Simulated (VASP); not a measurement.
Si3Sn, 4 atoms in the cell. Symmetry: R3m, No. 160, trigonal system. The conventional cell has a = 4.048 Å, b = 4.048 Å, c = 19.901 Å, α = 90.00°, β = 90.00°, γ = 120.00°. Si (site symmetry 3m) has 3 Si at 2.44 Å and 1 Sn at 2.60 Å within 3.2 Å. Within 3.1 Å of Si (site symmetry 3m) lie 1 Si at 2.35 Å and 3 Sn at 2.53 Å. Within 3.1 Å of Si (site symmetry 3m) lie 4 Si at 2.35 to 2.44 Å. Sn (site symmetry 3m) has 4 Si at 2.53 to 2.60 Å within 3.3 Å. 

| Quantity | Value |
| --- | --- |
| Program | VASP 6.6.1 |
| Task | single point |
| Functional | r2SCAN |
| Potentials or basis | VASP PAW PBE potentials, release 64 (Si, Sn_d) |
| Cutoff | 520 eV |
| k mesh | 6 × 6 × 6 |
| Occupations | gaussian, width 0.01 eV |
| Spin | no spin polarisation |
| Dipole correction | no |
| Further INCAR settings | ALGO = Normal; EDIFF = 1e-06; NBANDS = 21 |

Potentials or basis: VASP PAW PBE potentials, release 64 (Si, Sn_d).

Run with:

```bash
$ cat potpaw_PBE.64/Si/POTCAR potpaw_PBE.64/Sn_d/POTCAR > POTCAR
$ cp INCAR.step1 INCAR
$ mpirun -np 1 vasp_std > vasp.out
$ cp INCAR.step2 INCAR
$ mpirun -np 1 vasp_std > vasp.out
```

Hardware: 1 thread of Intel Xeon 8259CL, with other jobs on the host.

Estimate the wall time of this run.

Run time: 25 min on 1 thread of Intel Xeon 8259CL, with other jobs on the host, peak memory 0.45 GiB. Counts: k points 32.
